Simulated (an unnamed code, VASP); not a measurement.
**HfO3: VASP beside the unnamed code**

```
CELL_PARAMETERS angstrom
4.08676 0.00000 0.01280
0.00000 3.24014 0.00000
-0.93724 0.00000 7.58517
ATOMIC_POSITIONS crystal
Hf 0.28408 0.75000 0.65286
Hf 0.71592 0.25000 0.34714
O 0.86487 0.75000 0.19102
O 0.13513 0.25000 0.80898
O 0.24036 0.25000 0.45638
O 0.75964 0.75000 0.54362
O 0.50262 0.25000 0.80949
O 0.49738 0.75000 0.19051
```

Alike in both runs: functional PBE; k mesh 6 × 6 × 4; occupations gaussian, width 0.1 eV; no spin polarisation.

The unnamed code relaxed the structure, and its values are those at the end. VASP's run is a single point on that final structure, the one shown.

```csv
,VASP,unnamed code
version,VASP 6.6.1,unnamed code
potentials or method,"VASP PAW PBE potentials, release 64 (Hf_pv, O)","scalar-relativistic, plane waves, PAW"
plane-wave cutoff (eV),600,420
valence electrons in the cell,56,88
```

The unnamed code gave:

* gap on the k mesh at the Fermi level (eV): 3.41
* least direct gap on the mesh (eV): 3.64
* pressure (GPa): 0.2
* rms of the force components (eV/Å): 0.003

Estimate VASP's values.

gap on the k mesh at the Fermi level (eV): 3.38; least direct gap on the mesh (eV): 3.62; pressure (GPa): -2.0; rms of the force components (eV/Å): 0.077.

The functional is the same, so the differences come from potentials, cutoffs and numerics. VASP's potentials hold 56 valence electrons a cell and the unnamed code's 88, so a difference there can come from the potentials and not from the codes.

Spin-orbit coupling is off throughout.

How long it took:

- unnamed code: 37 s of wall time on 4 threads of an AMD EPYC 7R43 (Zen 3), started by `dft run input.yaml --threads 4 --pin off --max-ram 12288MiB --backend cpu --events-out ev --progress --plain --runs-dir out`.

Each run was timed once on a shared host, so it is rough. The unnamed code's time covers its whole relaxation, of 10 steps. The unnamed code was a development build. These times show the scale of the cost.
